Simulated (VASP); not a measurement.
The system is SnH2.

```xyz
3
Lattice="2.9579 0.0000 0.0000 0.0000 2.9579 0.0000 0.0000 0.0000 4.9436" Properties=species:S:1:pos:R:3 pbc="T T T"
Sn    1.4789    1.4789    2.4718
H     0.0000    1.4789    0.0000
H     1.4789    0.0000    0.0000
```

The cell was generated, and may not be a known phase.

* Program: VASP 6.6.1
* Task: relaxation of cell and atoms
* Functional: PBE
* Potentials or basis: VASP PAW PBE potentials, release 64 (Sn_d, H)
* Cutoff: 500 eV
* k mesh: 6 × 6 × 4
* Occupations: gaussian, width 0.1 eV
* Spin: no spin polarisation

At the start: pressure -5.3 GPa; volume 14.42 Å³/atom.

Where does the relaxation end?

Over 12 steps the energy falls by 446.0 meV/atom and the volume is 11.88 Å³/atom (-17.6 %); space group P4/mmm (No. 123, to 0.1 Å) before and after.

Step by step:
```csv
step,energy change (eV),largest force (eV/Å),pressure (GPa),volume (Å³)
1,0.0000,0.0000,-5.32,43.25
2,-0.2821,0.0000,-4.65,40.26
3,-0.7794,0.0000,9.86,31.35
4,-1.0994,0.0000,8.01,31.70
5,-0.8399,0.0000,17.85,31.80
6,-1.1464,0.0000,11.56,31.94
7,-1.2464,0.0000,8.43,31.89
8,-1.2453,0.0000,8.79,31.91
9,-1.3241,0.0000,2.90,34.11
10,-1.3358,0.0000,-0.39,35.76
11,-1.3362,0.0000,0.05,35.52
12,-1.3379,0.0000,0.01,35.64
```

Final structure:
```xyz
3
Lattice="3.2656 0.0000 0.0000 0.0000 3.2656 0.0000 0.0000 0.0000 3.3421" Properties=species:S:1:pos:R:3 pbc="T T T"
Sn    1.6328    1.6328    1.6710
H     0.0000    1.6328    0.0000
H     1.6328    3.2656    0.0000
```

Caveat: the volume moved by over 15 % at a fixed basis, so the end points are rough.

Time and hardware: the PBE cell relaxation behind this (3 atoms in its input) took 1.8 min of wall time on one MPI rank of Intel Xeon 8481C. Launch command: `mpirun -np 1 vasp_std > vasp.out`. The host was shared with other jobs.
